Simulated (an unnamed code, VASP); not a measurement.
# Two plane-wave programs on BP

```
B P
1.0
    -0.01123    2.23977    2.23977
     2.23977   -0.01123    2.23977
     2.23977    2.23977   -0.01123
B P
1 1
Direct
  0.00023 0.00023 0.00023
  0.74977 0.74977 0.74977
```

Change from the starting cell: equal xy, yz and zx engineering shears of -0.5 %, PAW files.

Alike in both runs: functional LDA; k mesh 8 × 8 × 8; no spin polarisation.

The unnamed code relaxed the structure, and its values are those at the end. VASP's run is a single point on that final structure, the one shown.

|  | VASP | unnamed code |
| --- | --- | --- |
| version | VASP 6.6.1 | unnamed code |
| potentials or method | VASP PAW LDA potentials, release 64 (B, P) | PAW with the unnamed code's default frozen-core files, scalar-relativistic |
| plane-wave cutoff (eV) | 500 | 420 |
| occupations | gaussian, width 0.01 eV | fixed |
| valence electrons in the cell | 8 | 8 |

|  | VASP | unnamed code | unnamed code less VASP |
| --- | --- | --- | --- |
| gap on the k mesh at the Fermi level (eV) | 1.14 | 1.14 | 0.000 |
| pressure (GPa) | -0.1 | 0.0 | +0.11 |

LDA's correlation is that of Perdew and Zunger in VASP and of Perdew and Wang (1992) in the unnamed code.

Time and hardware:

- unnamed code: 4.5 s of wall time on 1 thread of an Arm Neoverse V1, started by `dft run input.yaml --threads 1 --pin off --max-ram 3072MiB --backend cpu --events-out ev --progress --plain --runs-dir out`.

Each time is that of a single run on a host shared with other jobs, which can slow it. The unnamed code's time covers its whole relaxation, of 3 steps. The unnamed code was a development build.
